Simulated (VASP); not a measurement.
Wanted: the native input for a VASP 6.6.1 run.

- Task: single point
- Functional: PBE
- Potentials or basis: VASP PAW PBE potentials, release 64 (Hf_pv, Na_pv, O)
- Cutoff: 520 eV
- k mesh: 9 × 9 × 9
- Occupations: fermi-dirac, width 0.0411 eV
- Spin: no spin polarisation
- Dipole correction: no
- k mesh for the DOS: 14 × 14 × 14
- Occupations for the DOS: tetrahedron
- Further INCAR settings: ALGO = Normal; EDIFF = 1e-06

The system is NaHfO4.

```xyz
6
Lattice="1.9147 3.3164 0.0000 -1.9147 3.3164 0.0000 0.0000 -2.2109 5.7013" Properties=species:S:1:pos:R:3 pbc="T T T"
Hf    0.0000    0.0000    0.0000
Na    0.0000    2.2109    2.8506
O     0.0000    0.0000    1.8284
O     0.0000    4.4219    3.8729
O     0.0000    2.2109    0.2645
O     0.0000    2.2109    5.4367
```

These files were run (other wordings do the same):

POSCAR

```
NaHfO4
1.0
    1.9147350000      3.3164150000      0.0000000000
   -1.9147350000      3.3164150000      0.0000000000
    0.0000000000     -2.2109430000      5.7012720000
Hf Na O
1 1 4
Direct
    0.0000000000      0.0000000000      0.0000000000
    0.5000000000      0.5000000000      0.5000000000
    0.1069000000      0.1069000000      0.3207000000
    0.8931000000      0.8931000000      0.6793000000
    0.3488000000      0.3488000000      0.0464000000
    0.6512000000      0.6512000000      0.9536000000
```

INCAR.step1

```
PREC     = Accurate       # precision mode
ENCUT    = 520            # plane-wave cutoff, eV
EDIFF    = 1E-6           # SCF threshold, eV
ISMEAR   = -1             # smearing method
SIGMA    = 0.0411         # smearing width, eV
LREAL    = False          # projectors in reciprocal space
LASPH    = True           # aspherical terms in the spheres
NELM     = 120            # most SCF steps
ALGO     = Normal         # electronic algorithm
ISIF     = 2              # what is computed and relaxed
LWAVE    = False          # write WAVECAR
LCHARG   = True           # write CHGCAR
LMAXMIX  = 4              # l up to which the mixer works
GGA      = PE             # functional
NBANDS   = 30             # bands
GGA_COMPAT= False        
NEDOS    = 2001           # points of the DOS
LORBIT   = 11             # projections on sites
```

KPOINTS.step1

```
Automatic mesh
0
Gamma
  9 9 9
```

INCAR.step2

```
PREC     = Accurate       # precision mode
ENCUT    = 520            # plane-wave cutoff, eV
EDIFF    = 1E-6           # SCF threshold, eV
ISMEAR   = -5             # smearing method
SIGMA    = 0.0411         # smearing width, eV
LREAL    = False          # projectors in reciprocal space
LASPH    = True           # aspherical terms in the spheres
NELM     = 120            # most SCF steps
ALGO     = Normal         # electronic algorithm
ISIF     = 2              # what is computed and relaxed
LWAVE    = False          # write WAVECAR
LCHARG   = False          # write CHGCAR
LMAXMIX  = 4              # l up to which the mixer works
GGA      = PE             # functional
LORBIT   = 11             # projections on sites
NEDOS    = 2001           # points of the DOS
ICHARG   = 11             # starting density
GGA_COMPAT= False
```

KPOINTS.step2

```
Automatic mesh
0
Gamma
  14 14 14
```

Potentials or basis: VASP PAW PBE potentials, release 64 (Hf_pv, Na_pv, O).

Run with:

```console
$ cat potpaw_PBE.64/Hf_pv/POTCAR potpaw_PBE.64/Na_pv/POTCAR potpaw_PBE.64/O/POTCAR > POTCAR
$ cp INCAR.step1 INCAR
$ cp KPOINTS.step1 KPOINTS
$ mpirun -np 1 vasp_std > vasp.out
$ cp INCAR.step2 INCAR
$ cp KPOINTS.step2 KPOINTS
$ mpirun -np 1 vasp_std > vasp.out
```

It gave:

The valence electrons inside the program's atomic spheres are Hf 8.95; Na 6.03; O 4.94, 4.93 (each value once).

Caveat: an odd number of electrons without spin polarisation forces a metal; a magnetic or distorted state may lie lower.

Wall time 7.2 min on 1 thread of Oxide Virtual Turin-like Processor (shared host), peak memory 0.51 GiB.
